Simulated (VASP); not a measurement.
Input of a VASP 6.6.1 run:

File INCAR:

```
SYSTEM = C
PREC     = Accurate       ! precision mode
ENCUT    = 520            ! plane-wave cutoff, eV
EDIFF    = 1E-6           ! SCF threshold, eV
ISMEAR   = -1             ! smearing method
SIGMA    = 0.1            ! smearing width, eV
LREAL    = .False.        ! projectors in reciprocal space
LASPH    = .True.         ! aspherical terms in the spheres
NELM     = 60             ! most SCF steps
ALGO     = Normal         ! electronic algorithm
ISIF     = 2              ! what is computed and relaxed
LWAVE    = .False.        ! write WAVECAR
LCHARG   = .True.         ! write CHGCAR
GGA      = PS             ! functional
LELF     = .True.         ! ELF
LVHAR    = .True.       
NBANDS   = 11             ! bands
```

Contents of KPOINTS:

```
regular mesh
0
Gamma
  16 16 10
  0 0 0
```

Contents of POSCAR:

```
C
1.0
    2.1457442300     -1.2601918000      0.0000000000
    2.1088957700      1.1963722000      0.0000000000
   -1.3790700000      0.0206860500      3.5028300000
C
2
Direct
    0.8333560000      0.8333560000      0.0000930000
    0.1666440000      0.1666440000      0.9999070000
```

Potentials or basis: VASP PAW PBE potentials, release 64 (C).

Launch:

```sh
$ cat potpaw_PBE.64/C/POTCAR > POTCAR
$ mpirun -np 1 vasp_std > vasp.out
```

(1) Estimate the largest force.

(2) Estimate the pressure.

Results:

(1) 0.396 eV/Å.

(2) 1.9 GPa.

Caveat: this functional lacks dispersion, which binds layers or chains, so the pressure and a relaxed spacing across them are unreliable; the PAW data sets were made with another functional, which shifts forces and pressure a little.

The PBEsol single point behind this (2 atoms in its input) took 2.1 min on one MPI rank of virtual AMD Turin. The host was shared with other jobs, which can slow a run.
